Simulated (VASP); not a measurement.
Write the native input for VASP 6.6.1 that does the following.

| Property | Result |
| --- | --- |
| Task | relaxation of cell and atoms |
| Functional | PBEsol |
| Potentials or basis | VASP PAW PBE potentials, release 64 (Li_sv) |
| Cutoff | 750 eV |
| k mesh | 7 × 7 × 7 |
| Occupations | gaussian, width 0.1 eV |
| Spin | no spin polarisation |
| Dipole correction | no |
| Further INCAR settings | ALGO = Normal; EDIFF = 1e-07; IBRION = 2; EDIFFG = -0.01; NSW = 80; ISIF = 3 |

The structure of Li lies in POSCAR:

```
Li
1.0
   -1.7546500000      1.7546500000      1.7546500000
    1.7546500000     -1.7546500000      1.7546500000
    1.7546500000      1.7546500000     -1.7546500000
Li
1
Direct
    0.0000000000      0.0000000000      0.0000000000
```

The input as run:

INCAR

```
SYSTEM = Li
  PREC = Accurate
  ENCUT = 750
  EDIFF = 1E-7
  ISMEAR = 0
  SIGMA = 0.1
  LREAL = .False.
  LASPH = .True.
  NELM = 120
  ALGO = Normal
  ISIF = 3
  LWAVE = .False.
  LCHARG = .False.
  GGA = PS
  IBRION = 2
  NSW = 80
  EDIFFG = -0.01
  GGA_COMPAT = .False.
  NELMIN = 4
```

KPOINTS

```
Automatic mesh
0
Gamma
  7 7 7
  0 0 0
```

Potentials or basis: VASP PAW PBE potentials, release 64 (Li_sv).

The run is started by

```sh
$ cat potpaw_PBE.64/Li_sv/POTCAR > POTCAR
$ mpirun -np 1 vasp_std > vasp.out
```

Results of the run:

```yaml
Relaxed_volume: 20.15 Å³/atom
Relaxed_cell: a = 2.969 Å, b = 2.969 Å, c = 2.969 Å, α = 109.47°, β = 109.47°, γ = 109.47°
Space_group_after_relaxing_to_0.1_Å: Im-3m (No. 229)
Energy_gained_by_relaxing: 4.3 meV/atom
Ionic_steps: 4
Pressure_after_relaxing: 0.0 GPa
Band_gap_on_the_k_mesh: zero (an odd number of electrons rules out a gap without spin polarisation)
```

Caveat: the k points lie up to 0.37 Å⁻¹ apart in the final cell, too coarse for converged energies and pressures of a metal; the PAW data sets were made with another functional, which shifts forces and pressure a little.

Wall time 11 s on 1 thread of AMD EPYC 7R13 Processor (Zen 3), with other jobs on the host, peak memory 0.11 GiB.
